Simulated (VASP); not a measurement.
Write the native input for VASP 6.6.1 that does the following.

| Item | Value |
| --- | --- |
| Task | single point |
| Functional | LDA |
| Potentials or basis | VASP PAW LDA potentials, release 64 (Cu, O) |
| Cutoff | 520 eV |
| k mesh | 3 × 3 × 3 |
| Occupations | fermi-dirac, width 0.05 eV |
| Spin | no spin polarisation |
| Dipole correction | no |
| Further INCAR settings | LREAL = Auto; ALGO = Normal; EDIFF = 1e-06; NBANDS = 78 |

The structure of Cu8O7 (a cell with a defect) lies in POSCAR:

```
Cu8O7
1.0
    4.6837000000     -3.4226000000      0.0000000000
    4.6837000000      3.4226000000      0.0000000000
   -0.8500270000      0.0000000000      5.0578690000
Cu O
8 7
Direct
   -0.0274476957      0.2622358782      0.0233244475
    0.2286861094     -0.0041339689      0.4906760139
    0.0197218485      0.7529059775      0.0125007192
    0.2855000037      0.4858146767      0.5009200515
    0.4769604455      0.2308399523      0.0148568498
    0.7214591966      0.0138117940      0.5385390567
    0.5197428305      0.7430470436      0.0067055908
    0.8586595416      0.4995869068      0.4953382541
    0.2629079254      0.2249671786      0.2406248560
    0.1223666721      0.2884658365      0.6987757097
    0.3036039145      0.7195613738      0.2500547167
    0.2456963538      0.7625662772      0.7527039550
    0.6886565335      0.2667427837     -0.1881472217
    0.7807337619      0.7557977483      0.2672263754
    0.7409250636      0.7597452588      0.7777536350
```

These files were run (other wordings do the same):

INCAR

```
PREC     = Accurate       # precision mode
ENCUT    = 520            # plane-wave cutoff, eV
EDIFF    = 1E-6           # SCF threshold, eV
ISMEAR   = -1             # smearing method
SIGMA    = 0.05           # smearing width, eV
LREAL    = Auto         
LASPH    = True           # aspherical terms in the spheres
NELM     = 80             # most SCF steps
ALGO     = Normal         # electronic algorithm
ISIF     = 2              # what is computed and relaxed
LWAVE    = False          # write WAVECAR
LCHARG   = False          # write CHGCAR
NBANDS   = 78             # bands
```

KPOINTS

```
Automatic mesh
0
Gamma
  3 3 3
```

Potentials or basis: VASP PAW LDA potentials, release 64 (Cu, O).

Command:

```console
$ cat potpaw_LDA.64/Cu/POTCAR potpaw_LDA.64/O/POTCAR > POTCAR
$ mpirun -np 1 vasp_std > vasp.out
```

It gave:

```
Pressure               : -4.7 GPa
Largest force          : 0.352 eV/Å
Band gap on the k mesh : zero (bands 65 and 66 overlap by 0.17 eV)
```

Caveat: the k points lie up to 0.41 Å⁻¹ apart; semilocal functionals often make such compounds metallic where correlation or magnetic order opens a gap, which also shifts bond lengths.

Run time: 17 min on 1 thread of AMD EPYC 7R43 64-Core Processor (Zen 3) (shared host), peak memory 0.26 GiB.
